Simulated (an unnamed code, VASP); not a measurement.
# Two plane-wave programs on CaF2

```
CELL_PARAMETERS angstrom
3.83252 0.00000 0.00000
-1.91626 3.31906 0.00000
0.00000 0.00000 9.38772
ATOMIC_POSITIONS crystal
F 0.00000 0.00000 0.00000
F 0.33333 0.66667 0.16667
F 0.66667 0.33333 0.33333
F 0.00000 0.00000 0.50000
F 0.33333 0.66667 0.66667
F 0.66667 0.33333 0.83333
Ca 0.66667 0.33333 0.08333
Ca 0.33333 0.66667 0.41667
Ca 0.00000 0.00000 0.75000
```

Alike in both runs: task single point; functional PBEsol; k mesh 9 × 9 × 4; occupations gaussian, width 0.02 eV; no spin polarisation.

|  | VASP | unnamed code |
| --- | --- | --- |
| version | VASP 6.6.1 | unnamed code |
| potentials or method | VASP PAW PBE potentials, release 64 (F, Ca_sv) | scalar-relativistic, plane waves, PAW |
| plane-wave cutoff (eV) | 600 | 420 |
| valence electrons in the cell | 72 | 72 |

|  | VASP | unnamed code | unnamed code less VASP |
| --- | --- | --- | --- |
| gap on the k mesh at the Fermi level (eV) | 7.25 | 7.27 | +0.019 |
| least direct gap on the mesh (eV) | 7.49 | 7.51 | +0.019 |
| pressure (GPa) | 0.3 | 0.0 | -0.24 |

VASP's potentials were made for PBE, not for PBEsol, and the unnamed code warns of the same on its side. With one functional, cell and mesh, what is left measures potentials, basis and numerics.

Cost of the runs:

|  | VASP | unnamed code |
| --- | --- | --- |
| wall time | not given | 6.1 s |
| run on | 1 core | 4 threads |
| processor | virtual AMD Turin | Intel Xeon Platinum 8259CL (Skylake/Cascade Lake) |
| launch command | `mpirun -np 1 vasp_std > vasp.out` | `dft run input.yaml --threads 4 --pin off --max-ram 10240MiB --backend cpu --events-out ev --progress --plain --runs-dir out` |

Each time is that of a single run on a shared host, so it is rough. A run may also have computed things that aren't shown. The unnamed code was a development build. These times show the scale of the cost.
